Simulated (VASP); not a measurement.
# LiBr (Fm-3m) in VASP: notebook

The runs below take LiBr through single point, with PBE, BLYP.

Program: VASP 6.6.1. These are calculated values, not measurements. Logs are shortened: lines on timing, memory, paths and dates and some standing lists are left out, and cuts for length are marked.

## (1) The cell of the first run

It takes space group Fm-3m (No. 225, cubic). The conventional cell has a = 5.501 Å, b = 5.501 Å, c = 5.501 Å, α = 90.00°, β = 90.00°, γ = 90.00°. Br (site symmetry m-3m) has 6 Li at 2.75 Å within 3.6 Å. Li (site symmetry m-3m) has 6 Br at 2.75 Å within 3.6 Å.

## (2) Single point, PBE

INCAR reads:

```
ALGO = Normal
EDIFF = 1E-6
ENCUT = 750
GGA = PE
GGA_COMPAT = False
ISIF = 2
ISMEAR = -1
LASPH = True
LCHARG = False
LREAL = False
LWAVE = False
NBANDS = 12
NELM = 120
PREC = Accurate
SIGMA = 0.03
```

KPOINTS reads:

```
k-points
0
Gamma
  4 4 4
```

POSCAR reads:

```
LiBr
1.0
    0.0000000000      2.7506500000      2.7506500000
    2.7506500000      0.0000000000      2.7506500000
    2.7506500000      2.7506500000      0.0000000000
Br Li
1 1
Direct
    0.5000000000      0.5000000000      0.5000000000
    0.0000000000      0.0000000000      0.0000000000
```

Potentials or basis: VASP PAW PBE potentials, release 64 (Br, Li_sv).

Launch:

```sh
$ cat potpaw_PBE.64/Br/POTCAR potpaw_PBE.64/Li_sv/POTCAR > POTCAR
$ mpirun -np 1 vasp_std > vasp.out
```

OUTCAR:

```text
EDIFF = 1E-6
   ENCUT = 750
   GGA = PE
   ISIF = 2
   ISMEAR = -1
   LASPH = True
   LREAL = False
   NELM = 120
   PREC = Accurate

 ion  position               nearest neighbor table
   1  0.500  0.500  0.500-
   2  0.000  0.000  0.000-

  LATTYP: Found a face centered cubic cell.
 ALAT       =     5.5013000000

  Lattice vectors:

 A1 = (   0.0000000000,   2.7506500000,   2.7506500000)
 A2 = (   2.7506500000,   0.0000000000,   2.7506500000)
 A3 = (   2.7506500000,   2.7506500000,   0.0000000000)

Analysis of symmetry for initial positions (statically):
=====================================================================
 Subroutine PRICEL returns:
 Original cell was already a primitive cell.

 Routine SETGRP: Setting up the symmetry group for a
 face centered cubic supercell.

 Subroutine GETGRP returns: Found 48 space group operations
 (whereof 48 operations were pure point group operations)
 out of a pool of 48 trial point group operations.

The static configuration has the point symmetry O_h .

Analysis of symmetry for dynamics (positions and initial velocities):
=====================================================================
 Subroutine PRICEL returns:
 Original cell was already a primitive cell.

 Routine SETGRP: Setting up the symmetry group for a
 face centered cubic supercell.

 Subroutine GETGRP returns: Found 48 space group operations
 (whereof 48 operations were pure point group operations)
 out of a pool of 48 trial point group operations.

The dynamic configuration has the point symmetry O_h .

 Subroutine INISYM returns: Found 48 space group operations
 (whereof 48 operations are pure point group operations),
 and found     1 'primitive' translations

----------------------------------------------------------------------------------------

                                     Primitive cell

  volume of cell :      41.6233

  direct lattice vectors                    reciprocal lattice vectors
     0.000000000  2.750650000  2.750650000    -0.181775217  0.181775217  0.181775217
     2.750650000  0.000000000  2.750650000     0.181775217 -0.181775217  0.181775217
     2.750650000  2.750650000  0.000000000     0.181775217  0.181775217 -0.181775217

  length of vectors
     3.890006535  3.890006535  3.890006535     0.314843911  0.314843911  0.314843911

  position of ions in fractional coordinates (direct lattice)
     0.500000000  0.500000000  0.500000000
     0.000000000  0.000000000  0.000000000

  ion indices of the primitive-cell ions
   primitive index   ion index
                 1           1
                 2           2

----------------------------------------------------------------------------------------

 KPOINTS: k-points

Automatic generation of k-mesh.
 Grid dimensions read from file:
 generate k-points for:    4    4    4

 Generating k-lattice:

  Cartesian coordinates                     Fractional coordinates (reciprocal lattice)
    -0.045443804  0.045443804  0.045443804     0.250000000  0.000000000  0.000000000
     0.045443804 -0.045443804  0.045443804     0.000000000  0.250000000  0.000000000
     0.045443804  0.045443804 -0.045443804     0.000000000  0.000000000  0.250000000

  Length of vectors
     0.078710978  0.078710978  0.078710978

  Shift w.r.t. Gamma in fractional coordinates (k-lattice)
     0.000000000  0.000000000  0.000000000

 Subroutine IBZKPT returns following result:
 ===========================================

 Found      8 irreducible k-points:

 Following reciprocal coordinates:
            Coordinates               Weight
  0.000000  0.000000  0.000000      1.000000
  0.250000  0.000000  0.000000      8.000000
  0.500000  0.000000  0.000000      4.000000
  0.250000  0.250000  0.000000      6.000000
  0.500000  0.250000  0.000000     24.000000
 -0.250000  0.250000  0.000000     12.000000
  0.500000  0.500000  0.000000      3.000000
 -0.250000  0.500000  0.250000      6.000000
   k-points           NKPTS =      8   k-points in BZ     NKDIM =      8   number of bands    NBANDS=     12
   number of dos      NEDOS =    301   number of ions     NIONS =      2
   total plane-waves  NPLWV =  46656
   dimension x,y,z NGX =    36 NGY =   36 NGZ =   36
   dimension x,y,z NGXF=    72 NGYF=   72 NGZF=   72
   ions per type =               1   1
   NGX,Y,Z   is equivalent  to a cutoff of  15.39, 15.39, 15.39 a.u.
   NGXF,Y,Z  is equivalent  to a cutoff of  30.77, 30.77, 30.77 a.u.
 SYSTEM =  unknown system
   PREC   = accura    normal or accurate (medium, high low for compatibility)
   ISTART =      0    job   : 0-new  1-cont  2-samecut
   ICHARG =      2    charge: 1-file 2-atom 10-const
   ISPIN  =      1    spin polarized calculation?
   LNONCOLLINEAR =      F non collinear calculations
   LSORBIT =      F    spin-orbit coupling
   LASPH  =      T    aspherical Exc in radial PAW
   ENCUT  =  750.0 eV  55.12 Ry    7.42 a.u.   8.69  8.69  8.69*2*pi/ulx,y,z
   NELM   =    120;   NELMIN=  2; NELMDL= -5     # of ELM steps
   EDIFF  = 0.1E-05   stopping-criterion for ELM
   LREAL  =      F    real-space projection
   EDIFFG = 0.1E-04   stopping-criterion for IOM
   NSW    =      0    number of steps for IOM
   IBRION =     -1    ionic relax: 0-MD 1-quasi-New 2-CG
   NFREE  =      0    steps in history (QN), initial steepest desc. (CG)
   ISIF   =      2    stress and relaxation
   ISYM   =      2    0-nonsym 1-usesym 2-fastsym
   POTIM  = 0.5000    time-step for ionic-motion
   TEBEG  =    0.0;   TEEND  =   0.0 temperature during run
   PSTRESS=    0.0 pullay stress
   NELECT =      10.0000    total number of electrons
   NUPDOWN=      -1.0000    fix difference up-down
   EMIN   =  10.00;   EMAX   =-10.00  energy-range for DOS
   EFERMI =   0.00;   METHOD = LEGACY
   ISMEAR =    -1;   SIGMA  =   0.03  broadening in eV -4-tet -1-fermi 0-gaus
   EFERMI_NEDOS =   21; number of points for ismear=-14 and -15
   IALGO  =     38    algorithm
   IMIX   =      4    mixing-type and parameters
     AMIX     =   0.40;   BMIX     =  1.00
     AMIX_MAG =   1.60;   BMIX_MAG =  1.00
  volume/ion in A,a.u.               =      20.81       140.44
  Fermi-wavevector in a.u.,A,eV,Ry     =   1.017723  1.923217 14.092366  1.035760
  Thomas-Fermi vector in A             =   2.151140
   LORBIT       =      0    0 simple, 1 ext, 2 COOP (PROOUT), +10 PAW based schemes
   GGA     = PE    functional components
   LHFCALC =     F    Hartree Fock is set to
   AEXX    =    0.0000 exact exchange contribution
   IVDW    =     0    specifies the selected vdW correction
   LEPSILON=     F    determine dielectric tensor
   LRPA    =     F    only Hartree local field effects (RPA)
 non-spin polarized calculation
  energy-cutoff  :      750.00
  volume of cell :       41.62
 maximum number of plane-waves:      1964
 NGX is ok and might be reduce to    36
   NGX = 17   NGY = 17   NGZ = 17

 number of electron      10.0000001 magnetization

 Free energy of the ion-electron system (eV)
  ---------------------------------------------------
  ext. energy  EPLUGINS =         0.00000000
  ---------------------------------------------------
  free energy    TOTEN  =        -6.63089123 eV

  energy without entropy =       -6.63089123  energy(sigma->0) =       -6.63089123

 E-fermi :   1.1490     XC(G=0):  -8.4219

 val. band max:        0.3193241523   @ k =   0.0000   0.0000   0.0000
 cond. band min:       5.2576347154   @ k =   0.0000   0.0000   0.0000
 fundamental gap:      4.9383105631
 Fermi energy:         1.1489746364

 k-point     1 :       0.0000    0.0000    0.0000
  band No.  band energies     occupation
      1     -44.0935      2.00000
      2     -13.1109      2.00000
      3       0.3193      2.00000
      4       0.3193      2.00000
      5       0.3193      2.00000
      6       5.2576      0.00000
      7      10.8155      0.00000
      8      10.8155      0.00000
      9      10.8155      0.00000
     10      12.5525      0.00000
     11      12.5525      0.00000
     12      12.5525      0.00000

 k-point     2 :       0.2500    0.0000    0.0000
  band No.  band energies     occupation
      1     -44.0930      2.00000
      2     -12.8872      2.00000
      3      -1.3548      2.00000
      4       0.1810      2.00000
      5       0.1810      2.00000
      6       6.2850      0.00000
      7       9.5076      0.00000
      8       9.5076      0.00000
      9      10.0505      0.00000
     10      12.6607      0.00000
     11      12.6607      0.00000
     12      13.2951      0.00000

 k-point     3 :       0.5000    0.0000    0.0000
  band No.  band energies     occupation
      1     -44.0925      2.00000
      2     -12.6394      2.00000
      3      -2.5589      2.00000
      4       0.0578      2.00000
      5       0.0578      2.00000
      6       5.9401      0.00000
      7       8.4187      0.00000
      8       8.4187      0.00000
      9      12.0697      0.00000
     10      14.3493      0.00000
     11      16.0580      0.00000
     12      16.0580      0.00000

 k-point     4 :       0.2500    0.2500    0.0000
  band No.  band energies     occupation
      1     -44.0929      2.00000
      2     -12.8057      2.00000
      3      -1.2717      2.00000
      4      -0.2964      2.00000
      5      -0.2964      2.00000
      6       7.4793      0.00000
      7       8.5572      0.00000
      8       8.6750      0.00000
      9      11.3572      0.00000
     10      11.3572      0.00000
     11      14.4716      0.00000
     12      15.6665      0.00000

 k-point     5 :       0.5000    0.2500    0.0000
  band No.  band energies     occupation
      1     -44.0923      2.00000
      2     -12.5474      2.00000
      3      -2.2091      2.00000
      4      -1.0151      2.00000
      5      -0.4211      2.00000
      6       7.1218      0.00000
      7       8.6929      0.00000
      8      10.0706      0.00000
      9      10.1493      0.00000
     10      13.0086      0.00000
     11      16.5428      0.00000
     12      16.8365      0.00000

 k-point     6 :      -0.2500    0.2500    0.0000
  band No.  band energies     occupation
      1     -44.0925      2.00000
      2     -12.6386      2.00000
      3      -1.8664      2.00000
      4      -1.1535      2.00000
      5       0.0311      2.00000
      6       7.2517      0.00000
      7       9.0770      0.00000
      8       9.4992      0.00000
      9       9.6168      0.00000
     10      13.0845      0.00000
     11      14.9247      0.00000
     12      15.7108      0.00000

 k-point     7 :       0.5000    0.5000    0.0000
  band No.  band energies     occupation
      1     -44.0922      2.00000
      2     -12.4490      2.00000
      3      -2.5597      2.00000
      4      -0.8173      2.00000
      5      -0.8173      2.00000
      6       6.5595      0.00000
      7       7.4296      0.00000
      8      11.9408      0.00000
      9      12.7496      0.00000
     10      12.7496      0.00000
     11      16.0446      0.00000
     12      17.7880      0.00000

 k-point     8 :      -0.2500    0.5000    0.2500
  band No.  band energies     occupation
      1     -44.0921      2.00000
      2     -12.4536      2.00000
      3      -1.8195      2.00000
      4      -1.8195      2.00000
      5      -0.8194      2.00000
      6       8.3279      0.00000
      7       8.8810      0.00000
      8       9.7653      0.00000
      9       9.7653      0.00000
     10      14.2980      0.00000
     11      14.2980      0.00000
     12      17.6626      0.00000

------------------------ aborting loop because EDIFF is reached ----------------------------------------

  FORCE on cell =-STRESS in cart. coord.  units (eV):
  Direction    XX          YY          ZZ          XY          YZ          ZX
  --------------------------------------------------------------------------------------
  -------------------------------------------------------------------------------------
  Total        0.0619248      0.0619248      0.0619248      0.0000000      0.0000000     -0.0000000
  in kB        2.3836329      2.3836329      2.3836329      0.0000000      0.0000000     -0.0000000
  external PRESSURE =       2.3836329 kB  Pullay stress =       0.0000000 kB

 VOLUME and BASIS-vectors are now :
 -----------------------------------------------------------------------------
  energy-cutoff  :      750.00
  volume of cell :       41.62
      direct lattice vectors                 reciprocal lattice vectors
     0.000000000  2.750650000  2.750650000    -0.181775217  0.181775217  0.181775217
     2.750650000  0.000000000  2.750650000     0.181775217 -0.181775217  0.181775217
     2.750650000  2.750650000  0.000000000     0.181775217  0.181775217 -0.181775217

 POSITION                                       TOTAL-FORCE (eV/Angst)
 -----------------------------------------------------------------------------------
      2.75065      2.75065      2.75065         0.000000      0.000000      0.000000
      0.00000      0.00000      0.00000        -0.000000     -0.000000     -0.000000
 -----------------------------------------------------------------------------------
    total drift:                                0.000000      0.000000      0.000000

  FREE ENERGIE OF THE ION-ELECTRON SYSTEM (eV)
  ---------------------------------------------------
  free  energy   TOTEN  =        -6.6308912285 eV

  energy  without entropy=       -6.6308912285  energy(sigma->0) =       -6.63089123
```

Wall time 8.6 s (1 thread of AMD EPYC 9R45 (Zen 5), shared host); peak memory 0.17 GiB.

What came out:

| Property | Result |
| --- | --- |
| Free energy | -6.6309 eV |
| Pressure | 0.2 GPa |
| Band gap on the k mesh | 4.94 eV, direct |

Caveat: the k points lie up to 0.49 Å⁻¹ apart.

## (3) Single point, PBE

INCAR reads:

```
SYSTEM = LiBr
ALGO = Normal ; EDIFF = 1E-6
ENCUT = 750 ; GGA = PE
GGA_COMPAT = .False. ; ISIF = 2
ISMEAR = 0 ; LASPH = .True.
LCHARG = .False. ; LREAL = .False.
LWAVE = .False. ; NBANDS = 12
NELM = 120 ; PREC = Accurate
SIGMA = 0.05
```

KPOINTS reads:

```
k-points
0
Gamma
  8 8 8
  0 0 0
```

POSCAR is that of step 2.

Potentials or basis: VASP PAW PBE potentials, release 64 (Br, Li_sv).

Launch:

```sh
$ cat potpaw_PBE.64/Br/POTCAR potpaw_PBE.64/Li_sv/POTCAR > POTCAR
$ mpirun -np 1 vasp_std > vasp.out
```

Run time: 16 s. Hardware: 1 thread of Intel Xeon 6975P-C (Granite Rapids), shared host; peak memory 0.21 GiB.

Results (log left out):

```yaml
Free_energy: -6.6414 eV
Pressure: 0.1 GPa
Band_gap_on_the_k_mesh: 4.94 eV, direct
```

Levels at points of the mesh, in eV from the valence-band top:
| k point | band 3 | band 4 | band 5 | band 6 | band 7 | band 8 |
| --- | --- | --- | --- | --- | --- | --- |
| (0.00, 0.00, 0.00) | 0.00 | 0.00 | 0.00 | 4.94 | 10.50 | 10.50 |
| (0.50, 0.00, 0.00) | -2.88 | -0.26 | -0.26 | 5.63 | 8.11 | 8.11 |
| (0.50, 0.50, 0.00) | -2.88 | -1.14 | -1.14 | 6.25 | 7.11 | 11.62 |

## (4) Single point, BLYP

INCAR reads:

```
SYSTEM = LiBr
PREC     = Accurate       ! precision mode
ENCUT    = 750            ! plane-wave cutoff, eV
EDIFF    = 1E-6           ! SCF threshold, eV
ISMEAR   = 0              ! smearing method
SIGMA    = 0.05           ! smearing width, eV
LREAL    = .FALSE.        ! projectors in reciprocal space
LASPH    = .TRUE.         ! aspherical terms in the spheres
NELM     = 120            ! most SCF steps
ALGO     = Normal         ! electronic algorithm
ISIF     = 2              ! what is computed and relaxed
LWAVE    = .FALSE.        ! write WAVECAR
LCHARG   = .TRUE.         ! write CHGCAR
GGA      = B5             ! functional
ALDAX    = 1.0          
AGGAX    = 1.0          
AGGAC    = 1.0          
ALDAC    = 0.0          
LELF     = .TRUE.         ! ELF
LVHAR    = .TRUE.       
NBANDS   = 12             ! bands
GGA_COMPAT= .FALSE.
```

KPOINTS reads:

```
regular mesh
0
G
  8 8 8
  0 0 0
```

POSCAR is that of step 3.

Launch:

```sh
$ cat potpaw_PBE.64/Br/POTCAR potpaw_PBE.64/Li_sv/POTCAR > POTCAR
$ mpirun -np 1 vasp_std > vasp.out
```

It took 18 s on 1 thread of Intel Xeon 6975P-C (Granite Rapids), shared host; peak memory 0.2 GiB.

Results (log left out):

| Item | Value |
| --- | --- |
| Free energy | -6.2075 eV |
| Pressure | 1.7 GPa |
| Band gap on the k mesh | 5.12 eV, direct |

Levels at points of the mesh, in eV from the valence-band top:
```
           k point  band 2  band 3  band 4  band 5  band 6  band 7  band 8  band 9
(0.00, 0.00, 0.00)  -13.42    0.00    0.00    0.00    5.12   10.60   10.60   10.60
(0.50, 0.00, 0.00)  -12.95   -2.82   -0.26   -0.26    5.79    8.16    8.16   11.87
(0.50, 0.50, 0.00)  -12.77   -2.82   -1.12   -1.12    6.34    7.32   11.78   12.49
```

Caveat: the PAW data sets were made with another functional, which shifts forces and pressure a little. Expect the measured gap to be larger: semilocal functionals such as BLYP lack the derivative discontinuity.

## (5) Overview

| level | k mesh | smearing | gap on the mesh (eV) | pressure (GPa) |
| --- | --- | --- | --- | --- |
| PBE | 4 × 4 × 4 | fermi-dirac 0.03 eV | 4.94 | 0.2 |
| PBE | 8 × 8 × 8 | gaussian 0.05 eV | 4.94 | 0.1 |
| BLYP | 8 × 8 × 8 | gaussian 0.05 eV | 5.12 | 1.7 |

Alike in all rows: task single point; potentials or basis VASP PAW PBE potentials, release 64 (Br, Li_sv); no spin polarisation; cell as given; cutoff (eV) 750.

Caveats: some runs use coarse meshes; the PAW data sets were made with another functional, which shifts forces and pressure a little (some runs).

Total energies depend on the potentials used, so only differences within one code and one set of settings carry meaning.
